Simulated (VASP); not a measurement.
Write the native input for VASP 6.6.1 that does the following.

| Item | Value |
| --- | --- |
| Task | single point |
| Functional | r2SCAN |
| Potentials or basis | VASP PAW PBE potentials, release 64 (Ti_sv) |
| Cutoff | 550 eV |
| k mesh | 8 × 8 × 8 |
| Occupations | gaussian, width 0.1 eV |
| Spin | no spin polarisation |
| Dipole correction | no |
| Further INCAR settings | ALGO = Normal; EDIFF = 1e-06; NBANDS = 12 |

The system is Ti.

```xyz
1
Lattice="0.0000 2.0546 2.0546 2.0546 0.0000 2.0546 2.0546 2.0546 0.0000" Properties=species:S:1:pos:R:3 pbc="T T T"
Ti    0.0000    0.0000    0.0000
```

This isn't the form of Ti at room conditions, which is hcp.

The input as run:

POSCAR

```
Ti
1.0
    0.0000000000      2.0545745400      2.0545745400
    2.0545745400      0.0000000000      2.0545745400
    2.0545745400      2.0545745400      0.0000000000
Ti
1
Direct
    0.0000000000      0.0000000000      0.0000000000
```

INCAR.step1

```
PREC = Accurate ; ENCUT = 550
ISMEAR = 0 ; SIGMA = 0.1
LREAL = F ; LASPH = T
NELM = 120 ; NBANDS = 12
GGA = PE ; ALGO = Normal
EDIFF = 1E-5 ; LWAVE = T
LCHARG = F ; GGA_COMPAT = F
```

INCAR.step2

```
PREC = Accurate ; ENCUT = 550
EDIFF = 1E-6 ; ISMEAR = 0
SIGMA = 0.1 ; LREAL = F
LASPH = T ; NELM = 120
ALGO = Normal ; ISIF = 2
LWAVE = F ; LCHARG = F
METAGGA = R2SCAN ; LMIXTAU = T
NBANDS = 12 ; ISTART = 1
GGA_COMPAT = F
```

KPOINTS

```
regular mesh
0
Gamma
  8 8 8
```

Potentials or basis: VASP PAW PBE potentials, release 64 (Ti_sv).

The run is started by

```bash
$ cat potpaw_PBE.64/Ti_sv/POTCAR > POTCAR
$ cp INCAR.step1 INCAR
$ mpirun -np 1 vasp_std > vasp.out
$ cp INCAR.step2 INCAR
$ mpirun -np 1 vasp_std > vasp.out
```

It gave:

```yaml
Pressure: 0.8 GPa
Band_gap_on_the_k_mesh: zero (bands 6 and 7 overlap by 1.42 eV)
```

Caveat: the PAW data sets were made with another functional, which shifts forces and pressure a little.

Wall time 43 s on 1 thread of Intel Xeon 8481C (shared host), peak memory 0.14 GiB.
